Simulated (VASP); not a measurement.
Here is a VASP 6.6.1 calculation.

Contents of POSCAR:

```
Al2O3
1.0
    3.1070448630      0.0000000000      0.0000000000
   -1.5535224315      2.6907797820      0.0000000000
    0.0000000000      0.0000000000      8.0461710804
Al O
2 3
Direct
    0.0000000000      0.0000000000      0.1499923300
    0.0000000000      0.0000000000      0.8500076700
    0.3333333333      0.6666666667      0.2223169200
    0.6666666667      0.3333333333      0.0000000000
    0.3333333333      0.6666666667      0.7776830800
```

File INCAR.step1:

```
PREC = Accurate
ENCUT = 520
ISMEAR = 0
SIGMA = 0.05
LREAL = False
LASPH = True
NELM = 100
NBANDS = 20
GGA = PE
ALGO = Normal
EDIFF = 1E-4
LWAVE = True
LCHARG = False
```

INCAR.step2

```
PREC = Accurate
ENCUT = 520
EDIFF = 1E-6
ISMEAR = 0
SIGMA = 0.05
LREAL = False
LASPH = True
NELM = 100
ALGO = Normal
ISIF = 2
LWAVE = False
LCHARG = False
METAGGA = R2SCAN
LMIXTAU = True
NBANDS = 20
ISTART = 1
```

Contents of KPOINTS:

```
Automatic mesh
0
Gamma
  12 12 4
```

Potentials or basis: VASP PAW PBE potentials, release 64 (Al, O).

Run with:

```bash
$ cat potpaw_PBE.64/Al/POTCAR potpaw_PBE.64/O/POTCAR > POTCAR
$ cp INCAR.step1 INCAR
$ mpirun -np 1 vasp_std > vasp.out
$ cp INCAR.step2 INCAR
$ mpirun -np 1 vasp_std > vasp.out
```

(1) Predict the largest force.

(2) Predict the pressure.

(3) What does it give for the band gap on the k mesh?

Answers

(1) 3.643 eV/Å.

(2) -12.9 GPa.

(3) 3.01 eV (least direct gap 3.31 eV).

Caveat: the stress differs along the axes, from -30 to 21 GPa; the PAW data sets were made with another functional, which shifts forces and pressure a little.

The r2SCAN single point behind this (5 atoms in its input) took 6 min (wall time) on one MPI rank of Intel Xeon 8259CL. The host was shared with other jobs, which can slow a run.
